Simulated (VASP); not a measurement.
# HfO2 (Fm-3m) in VASP: notebook

Runs on HfO2. Level: r2SCAN. Tasks: single point.

Everything below comes from runs of VASP 6.6.1. Logs are shortened: lines on timing, memory, paths and dates and some standing lists are left out, and cuts for length are marked.

## 1. The cell of the first run

It takes space group Fm-3m (No. 225, cubic). The conventional cell has a = 5.059 Å, b = 5.059 Å, c = 5.059 Å, α = 90.00°, β = 90.00°, γ = 90.00°. Within 2.9 Å of Hf (site symmetry m-3m) lie 8 O at 2.19 Å. O (site symmetry -43m) has 4 Hf at 2.19 Å and 6 O at 2.53 Å within 2.9 Å.

## 2. Single point, r2SCAN

POSCAR

```
HfO2
1.0
    0.0000000000      2.5294413048      2.5294413048
    2.5294413048      0.0000000000      2.5294413048
    2.5294413048      2.5294413048      0.0000000000
Hf O
1 2
Direct
    0.0000000000      0.0000000000      0.0000000000
    0.2500000000      0.2500000000      0.2500000000
    0.7500000000      0.7500000000      0.7500000000
```

INCAR.step1

```
SYSTEM = HfO2
PREC = Accurate ; ENCUT = 660
ISMEAR = 0 ; SIGMA = 0.02
LREAL = .False. ; LASPH = .True.
NELM = 120 ; NBANDS = 18
GGA = PE ; ALGO = Normal
EDIFF = 1E-5 ; LWAVE = .True.
LCHARG = .False. ; GGA_COMPAT = .False.
```

INCAR.step2

```
SYSTEM = HfO2
PREC = Accurate ; ENCUT = 660
EDIFF = 1E-6 ; ISMEAR = 0
SIGMA = 0.02 ; LREAL = .False.
LASPH = .True. ; NELM = 120
ALGO = Normal ; ISIF = 2
LWAVE = .False. ; LCHARG = .True.
METAGGA = R2SCAN ; LMIXTAU = .True.
LELF = .True. ; LVHAR = .True.
NBANDS = 18 ; ISTART = 1
GGA_COMPAT = .False.
```

KPOINTS

```
Automatic mesh
0
Gamma
  8 8 8
  0 0 0
```

Potentials or basis: VASP PAW PBE potentials, release 64 (Hf_pv, O).

Launch:

```sh
$ cat potpaw_PBE.64/Hf_pv/POTCAR potpaw_PBE.64/O/POTCAR > POTCAR
$ cp INCAR.step1 INCAR
$ mpirun -np 1 vasp_std > vasp.out
$ cp INCAR.step2 INCAR
$ mpirun -np 1 vasp_std > vasp.out
```

OUTCAR:

```text
SYSTEM = HfO2
   PREC = Accurate
   ENCUT = 660
   EDIFF = 1E-6
   ISMEAR = 0
   LREAL = .False.
   LASPH = .True.
   NELM = 120
   ISIF = 2
   METAGGA = R2SCAN
   ISTART = 1

 ion  position               nearest neighbor table
   1  0.000  0.000  0.000-   3 2.19   3 2.19   3 2.19   2 2.19   2 2.19   2 2.19   3 2.19   2 2.19

   2  0.250  0.250  0.250-   1 2.19   1 2.19   1 2.19   1 2.19
   3  0.750  0.750  0.750-   1 2.19   1 2.19   1 2.19   1 2.19

  LATTYP: Found a face centered cubic cell.
 ALAT       =     5.0588826096

  Lattice vectors:

 A1 = (   0.0000000000,   2.5294413048,   2.5294413048)
 A2 = (   2.5294413048,   0.0000000000,   2.5294413048)
 A3 = (   2.5294413048,   2.5294413048,   0.0000000000)

Analysis of symmetry for initial positions (statically):
=====================================================================
 Subroutine PRICEL returns:
 Original cell was already a primitive cell.

 Routine SETGRP: Setting up the symmetry group for a
 face centered cubic supercell.

 Subroutine GETGRP returns: Found 48 space group operations
 (whereof 48 operations were pure point group operations)
 out of a pool of 48 trial point group operations.

The static configuration has the point symmetry O_h .

Analysis of symmetry for dynamics (positions and initial velocities):
=====================================================================
 Subroutine PRICEL returns:
 Original cell was already a primitive cell.

 Routine SETGRP: Setting up the symmetry group for a
 face centered cubic supercell.

 Subroutine GETGRP returns: Found 48 space group operations
 (whereof 48 operations were pure point group operations)
 out of a pool of 48 trial point group operations.

The dynamic configuration has the point symmetry O_h .

 Subroutine INISYM returns: Found 48 space group operations
 (whereof 48 operations are pure point group operations),
 and found     1 'primitive' translations

----------------------------------------------------------------------------------------

                                     Primitive cell

  volume of cell :      32.3671

  direct lattice vectors                    reciprocal lattice vectors
     0.000000000  2.529441305  2.529441305    -0.197672110  0.197672110  0.197672110
     2.529441305  0.000000000  2.529441305     0.197672110 -0.197672110  0.197672110
     2.529441305  2.529441305  0.000000000     0.197672110  0.197672110 -0.197672110

  length of vectors
     3.577170198  3.577170198  3.577170198     0.342378138  0.342378138  0.342378138

  position of ions in fractional coordinates (direct lattice)
     0.000000000  0.000000000  0.000000000
     0.250000000  0.250000000  0.250000000
     0.750000000  0.750000000  0.750000000

  ion indices of the primitive-cell ions
   primitive index   ion index
                 1           1
                 2           2
                 3           3

----------------------------------------------------------------------------------------

 KPOINTS: Automatic mesh

Automatic generation of k-mesh.
 Grid dimensions read from file:
 generate k-points for:    8    8    8

 Generating k-lattice:

  Cartesian coordinates                     Fractional coordinates (reciprocal lattice)
    -0.024709014  0.024709014  0.024709014     0.125000000  0.000000000  0.000000000
     0.024709014 -0.024709014  0.024709014     0.000000000  0.125000000  0.000000000
     0.024709014  0.024709014 -0.024709014     0.000000000  0.000000000  0.125000000

  Length of vectors
     0.042797267  0.042797267  0.042797267

  Shift w.r.t. Gamma in fractional coordinates (k-lattice)
     0.000000000  0.000000000  0.000000000

 Subroutine IBZKPT returns following result:
 ===========================================

 Found     29 irreducible k-points:

 Following reciprocal coordinates:
            Coordinates               Weight
  0.000000  0.000000  0.000000      1.000000
  0.125000  0.000000  0.000000      8.000000
  0.250000  0.000000  0.000000      8.000000
  0.375000  0.000000  0.000000      8.000000
  0.500000  0.000000  0.000000      4.000000
  0.125000  0.125000  0.000000      6.000000
[... 16 lines left out ...]
  0.500000  0.250000  0.125000     48.000000
 -0.375000  0.250000  0.125000     24.000000
 [... further k-points ...]
   k-points           NKPTS =     29   k-points in BZ     NKDIM =     29   number of bands    NBANDS=     18
   number of dos      NEDOS =    301   number of ions     NIONS =      3
   total plane-waves  NPLWV =  27000
   dimension x,y,z NGX =    30 NGY =   30 NGZ =   30
   dimension x,y,z NGXF=    60 NGYF=   60 NGZF=   60
   ions per type =               1   2
   NGX,Y,Z   is equivalent  to a cutoff of  13.94, 13.94, 13.94 a.u.
   NGXF,Y,Z  is equivalent  to a cutoff of  27.88, 27.88, 27.88 a.u.
 SYSTEM =  HfO2
   PREC   = accura    normal or accurate (medium, high low for compatibility)
   ISTART =      1    job   : 0-new  1-cont  2-samecut
   ICHARG =      0    charge: 1-file 2-atom 10-const
   ISPIN  =      1    spin polarized calculation?
   LNONCOLLINEAR =      F non collinear calculations
   LSORBIT =      F    spin-orbit coupling
   LASPH  =      T    aspherical Exc in radial PAW
   ENCUT  =  660.0 eV  48.51 Ry    6.96 a.u.   7.49  7.49  7.49*2*pi/ulx,y,z
   NELM   =    120;   NELMIN=  2; NELMDL=  0     # of ELM steps
   EDIFF  = 0.1E-05   stopping-criterion for ELM
   LREAL  =      F    real-space projection
   EDIFFG = 0.1E-04   stopping-criterion for IOM
   NSW    =      0    number of steps for IOM
   IBRION =     -1    ionic relax: 0-MD 1-quasi-New 2-CG
   NFREE  =      0    steps in history (QN), initial steepest desc. (CG)
   ISIF   =      2    stress and relaxation
   ISYM   =      2    0-nonsym 1-usesym 2-fastsym
   POTIM  = 0.5000    time-step for ionic-motion
   TEBEG  =    0.0;   TEEND  =   0.0 temperature during run
   PSTRESS=    0.0 pullay stress
   NELECT =      22.0000    total number of electrons
   NUPDOWN=      -1.0000    fix difference up-down
   EMIN   =  10.00;   EMAX   =-10.00  energy-range for DOS
   EFERMI =   0.00;   METHOD = LEGACY
   ISMEAR =     0;   SIGMA  =   0.02  broadening in eV -4-tet -1-fermi 0-gaus
   EFERMI_NEDOS =   21; number of points for ismear=-14 and -15
   IALGO  =     38    algorithm
   IMIX   =      4    mixing-type and parameters
     AMIX     =   0.40;   BMIX     =  1.00
     AMIX_MAG =   1.60;   BMIX_MAG =  1.00
  volume/ion in A,a.u.               =      10.79        72.81
  Fermi-wavevector in a.u.,A,eV,Ry     =   1.439399  2.720069 28.189486  2.071869
  Thomas-Fermi vector in A             =   2.558259
   LORBIT       =      0    0 simple, 1 ext, 2 COOP (PROOUT), +10 PAW based schemes
   METAGGA = R2SCAN    functional components
   LHFCALC =     F    Hartree Fock is set to
   AEXX    =    0.0000 exact exchange contribution
   IVDW    =     0    specifies the selected vdW correction
   LEPSILON=     F    determine dielectric tensor
   LRPA    =     F    only Hartree local field effects (RPA)
 non-spin polarized calculation
 Gauss-broadening in eV      SIGMA  =   0.02
  energy-cutoff  :      660.00
  volume of cell :       32.37
 maximum number of plane-waves:      1283
 NGX is ok and might be reduce to    30
   NGX = 15   NGY = 15   NGZ = 15

 number of electron      21.9999998 magnetization

 Free energy of the ion-electron system (eV)
  ---------------------------------------------------
  ext. energy  EPLUGINS =         0.00000000
  ---------------------------------------------------
  free energy    TOTEN  =       -68.55998528 eV

  energy without entropy =      -68.55998528  energy(sigma->0) =      -68.55998528

 E-fermi :   4.1394     XC(G=0): -12.6157

 val. band max:        3.9620452957   @ k =   0.5000   0.5000   0.0000
 cond. band min:       8.2793548380   @ k =   0.5000   0.5000   0.0000
 fundamental gap:      4.3173095423
 Fermi energy:         4.1394212190

 k-point     1 :       0.0000    0.0000    0.0000
  band No.  band energies     occupation
      1     -26.6618      2.00000
      2     -26.6618      2.00000
      3     -26.6618      2.00000
      4     -15.8054      2.00000
      5     -12.7723      2.00000
      6      -1.5189      2.00000
[... 10 lines left out ...]
     17      15.0465      0.00000
     18      16.6733      0.00000

 k-point     2 :       0.1250    0.0000    0.0000
  band No.  band energies     occupation
      1     -26.7333      2.00000
      2     -26.6693      2.00000
      3     -26.6693      2.00000
      4     -15.5940      2.00000
      5     -12.9415      2.00000
      6      -1.3647      2.00000
[... 10 lines left out ...]
     17      14.7673      0.00000
     18      16.6719      0.00000

 k-point     3 :       0.2500    0.0000    0.0000
  band No.  band energies     occupation
      1     -26.8987      2.00000
      2     -26.6872      2.00000
      3     -26.6872      2.00000
      4     -15.0970      2.00000
      5     -13.2835      2.00000
      6      -0.9810      2.00000
[... 10 lines left out ...]
     17      14.2747      0.00000
     18      16.6659      0.00000

 k-point     4 :       0.3750    0.0000    0.0000
  band No.  band energies     occupation
      1     -27.0551      2.00000
      2     -26.7051      2.00000
      3     -26.7051      2.00000
      4     -14.6808      2.00000
      5     -13.4745      2.00000
      6      -0.5923      2.00000
[... 375 lines left out ...]
      4     -14.6704      2.00000
      5     -13.5424      2.00000
      6      -0.9899      2.00000
[... 10 lines left out ...]
     17      14.5499      0.00000
     18      16.6677      0.00000

 k-point    23 :       0.5000    0.2500    0.1250
  band No.  band energies     occupation
      1     -27.0257      2.00000
      2     -26.8206      2.00000
      3     -26.7305      2.00000
      4     -14.2922      2.00000
      5     -13.6923      2.00000
      6      -0.9796      2.00000
[... 10 lines left out ...]
     17      15.4338      0.00000
     18      16.6648      0.00000

 k-point    24 :      -0.3750    0.2500    0.1250
  band No.  band energies     occupation
      1     -27.0550      2.00000
      2     -26.8447      2.00000
      3     -26.7404      2.00000
      4     -14.2159      2.00000
      5     -13.6584      2.00000
      6      -0.9808      2.00000
[... 10 lines left out ...]
     17      15.5744      0.00000
     18      16.6628      0.00000

 [... further k-points ...]

------------------------ aborting loop because EDIFF is reached ----------------------------------------

  FORCE on cell =-STRESS in cart. coord.  units (eV):
  Direction    XX          YY          ZZ          XY          YZ          ZX
  --------------------------------------------------------------------------------------
  -------------------------------------------------------------------------------------
  Total       -0.8856515     -0.8856515     -0.8856515      0.0000000      0.0000000      0.0000000
  in kB      -43.8399059    -43.8399059    -43.8399059      0.0000000      0.0000000      0.0000000
  external PRESSURE =     -43.8399059 kB  Pullay stress =       0.0000000 kB

 VOLUME and BASIS-vectors are now :
 -----------------------------------------------------------------------------
  energy-cutoff  :      660.00
  volume of cell :       32.37
      direct lattice vectors                 reciprocal lattice vectors
     0.000000000  2.529441305  2.529441305    -0.197672110  0.197672110  0.197672110
     2.529441305  0.000000000  2.529441305     0.197672110 -0.197672110  0.197672110
     2.529441305  2.529441305  0.000000000     0.197672110  0.197672110 -0.197672110

 POSITION                                       TOTAL-FORCE (eV/Angst)
 -----------------------------------------------------------------------------------
      0.00000      0.00000      0.00000        -0.000000     -0.000000      0.000000
      1.26472      1.26472      1.26472         0.000000      0.000000      0.000000
      3.79416      3.79416      3.79416        -0.000000     -0.000000     -0.000000
 -----------------------------------------------------------------------------------
    total drift:                                0.000000     -0.000000      0.000000

  FREE ENERGIE OF THE ION-ELECTRON SYSTEM (eV)
  ---------------------------------------------------
  free  energy   TOTEN  =       -68.5599852767 eV

  energy  without entropy=      -68.5599852767  energy(sigma->0) =      -68.55998528
```

Wall time 2.8 min (1 thread of Intel Xeon 8481C, shared host); peak memory 0.18 GiB.

Results:

- Free energy: -68.5600 eV
- Pressure: -4.4 GPa
- Band gap on the k mesh: 4.32 eV

Caveat: the cell stands under tension; the PAW data sets were made with another functional, which shifts forces and pressure a little; spin-orbit coupling is left out, which moves the levels of the heavy elements. A k mesh can miss the band edges.

(Part 1 of 2 ends here.)
